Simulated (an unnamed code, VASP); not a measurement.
# Two plane-wave programs on GeSe

```
Ge Se
1.0
     4.72700    0.00000    0.00000
     0.00000    3.87968    0.00000
     0.00000    0.00000   28.58980
Ge Se
2 2
Cartesian
  0.5628 0.0000 10.7919
  2.9263 1.9398 8.2081
  2.2734 1.9398 10.6442
  -0.0901 0.0000 8.3558
```

Change from the starting cell: uniaxial y strain +3.0%.

Alike in both runs: task single point; functional r2SCAN; k mesh 6 × 8 × 1; no spin polarisation.

|  | VASP | unnamed code |
| --- | --- | --- |
| version | VASP 6.6.1 | unnamed code |
| potentials or method | VASP PAW PBE potentials, release 64 (Ge_d, Se) | plane waves, PAW |
| plane-wave cutoff (eV) | 450 | 500 |
| occupations | gaussian, width 0.01 eV | fixed |
| valence electrons in the cell | 40 | 60 |

```tsv
	VASP	unnamed code	unnamed code less VASP
gap on the k mesh at the Fermi level (eV)	1.99	2.00	+0.012
rms of the force components (eV/Å)	0.008	0.003	-0.0047
```

VASP's potentials were made for PBE, not for r2SCAN. VASP's potentials hold 40 valence electrons a cell and the unnamed code's 60, so a difference there can come from the potentials and not from the codes.

Cost of the runs:

|  | VASP | unnamed code |
| --- | --- | --- |
| wall time | not given | 33 s |
| run on | 1 core | 2 threads |
| processor | virtual AMD Turin | AMD EPYC 7R13 (Zen 3) |
| launch command | `mpirun -np 1 vasp_std > vasp.out` | `dft run input.yaml --threads 2 --pin off --max-ram 29491MiB --backend cpu --events-out ev --progress --plain --runs-dir out` |

Each time is that of a single run on a shared host, so it is rough. A run may also have computed things that aren't shown. The unnamed code was a development build.
